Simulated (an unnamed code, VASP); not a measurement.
# Pd: VASP beside the unnamed code

```
Pd
1.0
     3.47857    0.00000    0.00000
    -1.66891    3.61537    0.00000
    -1.11709   -1.26170    3.09985
Pd
2
Direct
  0.68692 0.41762 0.32576
  0.71710 0.87622 0.46011
```

Alike in both runs: task relaxation of cell and atoms; functional PBE; k mesh 6 × 6 × 6; occupations gaussian, width 0.1 eV; no spin polarisation.

|  | VASP | unnamed code |
| --- | --- | --- |
| version | VASP 6.6.1 | unnamed code |
| potentials or method | VASP PAW PBE potentials, release 64 (Pd), cutoff 600 eV | scalar-relativistic, plane waves, PAW |
| valence electrons in the cell | 20 | 36 |

|  | VASP | unnamed code | unnamed code less VASP |
| --- | --- | --- | --- |
| gap on the k mesh at the Fermi level, each at its own relaxed structure (eV) | none | none | - |
| relaxed volume (Å³/atom) | 15.22 | 15.27 | +0.048 |
| relaxed cell length with the largest relative difference (Å) | 5.542 | 4.809 | -0.7324 |

A gap of «none» marks a metal or a gap that the smearing closes. One of these differences is far larger than is usual between the two programs; its cause wasn't traced. VASP's potentials hold 20 valence electrons a cell and the unnamed code's 36, so a difference there can come from the potentials and not from the codes.

The k mesh is coarse, so the values compare programs but aren't converged. Noted on VASP's run: the volume moved by over 15 %.
